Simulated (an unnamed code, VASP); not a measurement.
One calculation of HC18S, two programs

```xyz
20
Lattice="7.3980 0.0000 0.0000 -3.6990 6.4069 0.0000 0.0000 0.0000 13.0000" Properties=species:S:1:pos:R:3 pbc="T T T"
C    -0.0388   -0.0024    1.2010
C     1.1806    0.7508    0.9850
C    -1.2838    2.1701    0.8813
C    -0.0632    2.8508    0.8058
C    -2.5144    4.2789    0.8548
C    -1.2838    4.9610    0.9218
C     2.4241    0.0073    1.2729
C     3.6769    0.7247    0.9458
C     1.1822    2.1231    0.8464
C     2.4282    2.8464    0.8593
C    -0.0639    4.2745    0.8408
C     1.1787    4.9869    0.9051
C     4.8559   -0.0020    0.9494
C     6.0899    0.7404    1.1695
C     3.6559    2.1440    0.8833
C     4.8878    2.8571    0.8267
C     2.4195    4.2733    0.8873
C     3.6464    4.9628    0.9459
S     6.7005    0.3858    2.9605
H     9.8305   -0.0111    2.4070
```

Alike in both runs: functional PBEsol; k mesh 2 × 2 × 1; occupations gaussian, width 0.02 eV; collinear spin.

The unnamed code relaxed the structure, and its values are those at the end. VASP's run is a single point on that final structure, the one shown.

|  | VASP | unnamed code |
| --- | --- | --- |
| version | VASP 6.6.1 | unnamed code |
| potentials or method | VASP PAW PBE potentials, release 64 (C, S, H) | scalar-relativistic, plane waves, PAW |
| plane-wave cutoff (eV) | 520 | 420 |
| valence electrons in the cell | 79 | 79 |

The unnamed code gave:

* rms of the force components (eV/Å): 0.006
* net moment per atom (μB): 0.05
* size of the moment on the site where the two differ most (μB): 0.07

Task: Which values does VASP return?

Result: rms of the force components (eV/Å): 0.016; net moment per atom (μB): 0.05; size of the moment on the site where the two differ most (μB): 0.11.

VASP's potentials were made for PBE, not for PBEsol. Site moments also hang on the region over which each program counts them. The unnamed code's warnings: filled band counts differ across k points, seeded moment not kept.

The k mesh is coarse, so the values compare programs but aren't converged.

Time and hardware:

|  | unnamed code | VASP |
| --- | --- | --- |
| wall time | 67 s | not given |
| run on | 2 threads | 1 core |
| processor | AMD EPYC 9R45 (Zen 5) | AMD EPYC 9R45 (Zen 5) |
| launch command | `dft run input.yaml --threads 2 --pin off --max-ram 5120MiB --backend cpu --events-out ev --progress --plain --runs-dir out` | `mpirun -np 1 vasp_std > vasp.out` |

Each time is that of a single run on a host shared with other jobs, which can slow it. The unnamed code's time covers its whole relaxation, of 17 steps. The unnamed code was a development build. These times show the scale of the cost.
